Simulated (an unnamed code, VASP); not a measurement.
AgSn2SeI3: VASP beside the unnamed code

INCAR

```
SYSTEM = AgSn2SeI3
PREC     = Accurate       ! precision mode
ENCUT    = 600            ! plane-wave cutoff, eV
EDIFF    = 1E-6           ! SCF threshold, eV
ISMEAR   = 0              ! smearing method
SIGMA    = 0.1            ! smearing width, eV
LREAL    = .False.        ! projectors in reciprocal space
LASPH    = .True.         ! aspherical terms in the spheres
NELM     = 80             ! most SCF steps
ALGO     = Normal         ! electronic algorithm
ISIF     = 3              ! what is computed and relaxed
LWAVE    = .False.        ! write WAVECAR
LCHARG   = .False.        ! write CHGCAR
GGA      = PE             ! functional
IBRION   = 2              ! ionic algorithm
NSW      = 80             ! ionic steps
EDIFFG   = -0.025         ! ionic threshold
```

KPOINTS

```
Automatic mesh
0
Gamma
  4 2 2
  0 0 0
```

Contents of POSCAR:

```
AgSn2SeI3
1.0
    4.5934706252     -0.0061383967     -0.0074217782
   -0.1294428055      7.3192975123      0.0367271768
   -2.2576607134     -1.9895937842      8.8839390631
Ag Sn Se I
1 2 1 3
Direct
    0.5199922197      0.8050312973      0.0467569736
    0.3484872645      0.5887674565      0.7166675907
    0.1859256415      0.9934489853      0.4245482707
    0.3154273398      0.2318471355      0.6587881818
    0.6253209974      0.1506876210      0.2047560205
    0.7457866051      0.6823587241      0.5245208017
    0.9965189019      0.5551584403     -0.0014597591
```

Input for the unnamed code:

```yaml
crystal:
  lattice:
    - [4.5934706252, -0.0061383967, -0.0074217782]
    - [-0.1294428055, 7.3192975123, 0.0367271768]
    - [-2.2576607134, -1.9895937842, 8.8839390631]
  atoms:
    - { symbol: Ag, position: [0.5199922197, 0.8050312973, 0.0467569736] }
    - { symbol: Sn, position: [0.3484872645, 0.5887674565, 0.7166675907] }
    - { symbol: Sn, position: [0.1859256415, 0.9934489853, 0.4245482707] }
    - { symbol: Se, position: [0.3154273398, 0.2318471355, 0.6587881818] }
    - { symbol: I, position: [0.6253209974, 0.150687621, 0.2047560205] }
    - { symbol: I, position: [0.7457866051, 0.6823587241, 0.5245208017] }
    - { symbol: I, position: [0.9965189019, 0.5551584403, -0.0014597591] }
basis:
  ecutwfc: 420
kpoints:
  mp_grid: { grid: [4, 2, 2] }
hamiltonian:
  xc: pbe
scf:
  occupations: { method: gaussian, width: 0.1 }
  lower_state_search: "off"
output:
  forces: true
  stress: true
  eigenvalues: true
relax:
  adjacent_minimum: "off"
  f_tol: 0.025
  max_steps: 60
  cell: { stress_tol: 0.25 }
```

Change from the starting cell: cell x1, atoms moved at random (sigma 0.1 Å) and cell strained at random (1.5 %), then relaxed without symmetry.

Alike in both runs: task relaxation of cell and atoms; functional PBE; k mesh 4 × 2 × 2; occupations gaussian, width 0.1 eV; no spin polarisation.

|  | VASP | unnamed code |
| --- | --- | --- |
| version | VASP 6.6.1 | unnamed code |
| potentials or method | VASP PAW PBE potentials, release 64 (Ag, Sn_d, Se, I) | scalar-relativistic, plane waves, PAW |
| plane-wave cutoff (eV) | 600 | 420 |
| valence electrons in the cell | 66 | 114 |

The unnamed code gave:

| Item | Value |
| --- | --- |
| gap on the k mesh at the Fermi level, each at its own relaxed structure (eV) | 1.23 |
| relaxed volume (Å³/atom) | 42.86 |
| relaxed length of the cell vector where the two differ most in proportion (Å) | 7.196 |

Task: What did VASP give for the same quantities?

Result: gap on the k mesh at the Fermi level, each at its own relaxed structure (eV): 1.21; relaxed volume (Å³/atom): 42.76; relaxed length of the cell vector where the two differ most in proportion (Å): 7.152.

VASP's potentials hold 66 valence electrons a cell and the unnamed code's 114, so a difference there can come from the potentials and not from the codes.

The k mesh is coarse, so the values compare programs but aren't converged. Spin-orbit coupling is off throughout.

Cost of the runs:

|  | VASP | unnamed code |
| --- | --- | --- |
| wall time | not given | 180 s |
| run on | 1 core | 1 thread |
| processor | Intel Xeon Platinum 8488C (Sapphire Rapids) | Arm Neoverse V1 |
| launch command | `mpirun -np 1 vasp_std > vasp.out` | `dft run input.yaml --threads 1 --pin off --max-ram 2560MiB --backend cpu --events-out ev --progress --plain --runs-dir out` |

Each run was timed once on a host shared with other jobs, which can slow it. The unnamed code's time covers its whole relaxation, of 8 steps. The unnamed code was a development build.
